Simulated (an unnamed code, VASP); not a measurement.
## Two plane-wave programs on Ta8O19

INCAR

```
SYSTEM = Ta8O19
PREC = Accurate ; ENCUT = 520
EDIFF = 1E-6 ; ISMEAR = -1
SIGMA = 0.01 ; LREAL = Auto
LASPH = .TRUE. ; NELM = 120
ALGO = Normal ; ISIF = 2
LWAVE = .FALSE. ; LCHARG = .FALSE.
GGA = PS ; NBANDS = 128
GGA_COMPAT = .FALSE.
```

Contents of KPOINTS:

```
regular mesh
0
G
  1 1 1
  0 0 0
```

The input POSCAR:

```
Ta8O19
1.0
    0.0000000000     11.9846651819      3.5696847681
    5.7020527302      0.0000000000      3.5696847681
    5.7020527302     11.9846651819      0.0000000000
Ta O
8 19
Direct
    0.1290681932      0.3715329608      0.7381207225
    0.6151703074      0.8858018851      0.2406056487
    0.3686998384      0.1318639793      0.7659737289
    0.8851799742      0.6146697128      0.2610092619
    0.2613007524      0.2391239712      0.3875761264
    0.7637218021      0.7366638476      0.8854573264
    0.2376368805      0.2631574424      0.1144895401
    0.7355680036      0.7653808408      0.6151153189
    0.3290061561      0.6649141744      0.5588708621
    0.8360705685      0.1714956967      0.0525089615
    0.1727901668      0.8366561910      0.9436085161
    0.6636633416      0.3273462957      0.4521240945
    0.4426099359      0.5549201652      0.1838596521
    0.9455471923      0.0579619330      0.6810191579
    0.0565391585      0.9471848160      0.3153266119
    0.5532322927      0.4440437257      0.8189033173
    0.4371406666      0.0646845183      0.2924146104
    0.9366928488      0.5638690575      0.8019710525
    0.0606086016      0.4382314094      0.2141034837
    0.5617504148      0.9386020535      0.7039945334
    0.2277572073      0.2730833857      0.5633105852
    0.7046044711      0.7968013257      0.0671415275
    0.2666015152      0.2337413926      0.9410876834
    0.7865078277      0.7110091725      0.4367144932
    0.7552660269      0.7450973242      0.2430305950
    0.2516836825      0.2484762090      0.2493835334
    0.7525247532      0.7482063994      0.7483712229
```

Input for the unnamed code:

```yaml
crystal:
  checkpoint: "../q0.relax.run"
  host: checkpoint
basis:
  ecutwfc: 420
  xc_grid: 2
hamiltonian:
  xc: pbesol
  pseudopotentials: { kind: paw, paw: { folder: soft_1 } }
kpoints:
  mp_grid: { grid: [1, 1, 1] }
scf:
  occupations: { method: fermi_dirac, width: 0.01 }
  max_iter: 100
output:
  forces: true
  eigenvalues: true
  charged_corrections:
    epsilon: [3.4, 4.11, 4.27]
    static_epsilon: [7.44, 17.95, 12.81]
    defect_position: [0.25, 0.25, 0.75]
checkpoint:
  read: "../q0.relax.run"
  write: "../q0.s2.run"
  compress: false
  write_wavefunctions: false
  write_every: 100000
```

Alike in both runs: task single point; functional PBEsol; k mesh 1 × 1 × 1; occupations fermi-dirac, width 0.01 eV; no spin polarisation.

|  | VASP | unnamed code |
| --- | --- | --- |
| version | VASP 6.6.1 | unnamed code |
| potentials or method | VASP PAW PBE potentials, release 64 (Ta_sv_GW, O) | plane-wave PAW DFT |
| plane-wave cutoff (eV) | 520 | 420 |
| valence electrons in the cell | 218 | 218 |

```csv
,VASP,unnamed code,unnamed code less VASP
rms of the force components (eV/Å),0.396,0.368,-0.0288
```

VASP's potentials were made for PBE, not for PBEsol, and the unnamed code warns of the same on its side. Atom by atom the forces differ by 0.060 eV/Å (rms over components). The functional is the same, so the differences come from potentials, cutoffs and numerics.

The k mesh is coarse, so the values compare programs but aren't converged. Neither program's run includes spin-orbit coupling.

Run times:

|  | unnamed code | VASP |
| --- | --- | --- |
| wall time | 11 s | not given |
| run on | 2 threads | 1 core |
| processor | AMD EPYC 7R13 (Zen 3) | Intel Xeon Platinum 8259CL (Skylake/Cascade Lake) |
| GPUs | 1 NVIDIA H100 GPU | none |
| launch command | not recorded | `mpirun -np 1 vasp_gam > vasp.out` |

Each time is that of a single run on a host shared with other jobs, which can slow it. A time includes anything else that the run computed. The unnamed code was a development build.
